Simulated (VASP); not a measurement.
Wanted: the native input for a VASP 6.6.1 run.

```yaml
Task: single point
Functional: PBEsol
Potentials_or_basis: VASP PAW PBE potentials, release 64 (Li_sv, H, F)
Cutoff: 520 eV
k_mesh: 9 × 9 × 9
Occupations: gaussian, width 0.05 eV
Spin: no spin polarisation
Dipole_correction: no
Further_INCAR_settings: ALGO = Fast; EDIFF = 1e-07; NBANDS = 17
```

The structure of LiHF2 lies in POSCAR:

```
LiHF2
1.0
    1.1394819331      0.8469633691      4.2566649550
   -1.7944852417      0.8469633691      4.4767124932
   -0.3275016543     -1.6939267382      4.3666887241
Li H F
1 1 2
Direct
    0.0000000000      0.0000000000      0.0000000000
    0.5000000000      0.5000000000      0.5000000000
    0.4133018800      0.4133018800      0.4133018800
    0.5866981200      0.5866981200      0.5866981200
```

This cell differs from its parent crystal: strain -0.1500 x Voigt [0, 0, 0, 0, 1, 0].

These files were run (other wordings do the same):

INCAR

```
PREC = Accurate
ENCUT = 520
EDIFF = 1E-7
ISMEAR = 0
SIGMA = 0.05
LREAL = False
LASPH = True
NELM = 100
ALGO = Fast
ISIF = 2
LWAVE = False
LCHARG = False
GGA = PS
NBANDS = 17
```

KPOINTS

```
regular mesh
0
Gamma
  9 9 9
```

Potentials or basis: VASP PAW PBE potentials, release 64 (Li_sv, H, F).

Launch:

```bash
$ cat potpaw_PBE.64/Li_sv/POTCAR potpaw_PBE.64/H/POTCAR potpaw_PBE.64/F/POTCAR > POTCAR
$ mpirun -np 1 vasp_std > vasp.out
```

Results of the run:

The largest force is 0.348 eV/Å. The band gap on the k mesh is 8.14 eV (least direct gap 8.47 eV).

Caveat: the cell differs from its parent crystal (strain -0.1500 x Voigt [0, 0, 0, 0, 1, 0]); the PAW data sets were made with another functional, which shifts forces and pressure a little; an odd mesh through Γ misses points on the zone boundary, where band edges can lie.

Run time: 3.7 min on 1 thread of Intel(R) Xeon(R) 6975P-C (Granite Rapids), with other jobs on the host, peak memory 0.33 GiB.
